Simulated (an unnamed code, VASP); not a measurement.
## Two plane-wave programs on NaCl

```xyz
2
Lattice="0.0000 2.8307 2.7936 2.8307 0.0000 2.7936 2.8307 2.8307 0.0000" Properties=species:S:1:pos:R:3 pbc="T T T"
Na    0.0000    0.0000    0.0000
Cl    2.8307    2.8307    2.7936
```

Change from the starting cell: epitaxial_xy strain +1.0%.

Alike in both runs: task single point; functional PBE; k mesh 8 × 8 × 8; occupations fermi-dirac, width 0.02 eV; no spin polarisation.

|  | VASP | unnamed code |
| --- | --- | --- |
| version | VASP 6.6.1 | unnamed code |
| potentials or method | VASP PAW PBE potentials, release 64 (Na_pv, Cl) | plane waves, PAW |
| plane-wave cutoff (eV) | 520 | 420 |
| valence electrons in the cell | 14 | 16 |

```tsv
	VASP	unnamed code	unnamed code less VASP
gap on the k mesh at the Fermi level (eV)	5.11	5.11	0.000
pressure (GPa)	0.8	0.8	+0.03
traceless stress, the component that is largest in VASP (GPa)	0.38	0.38	-0.002
```

VASP's potentials hold 14 valence electrons a cell and the unnamed code's 16, so a difference there can come from the potentials and not from the codes.

Cost of the runs:

- unnamed code: 1.2 s of wall time on 2 threads of an AMD EPYC 7R13 (Zen 3), started by `dft run input.yaml --threads 2 --pin off --max-ram 29491MiB --backend cpu --events-out ev --progress --plain --runs-dir out`.

Each time is that of a single run on a host shared with other jobs, which can slow it. A time includes anything else that the run computed. The unnamed code was a development build. These times show the scale of the cost.
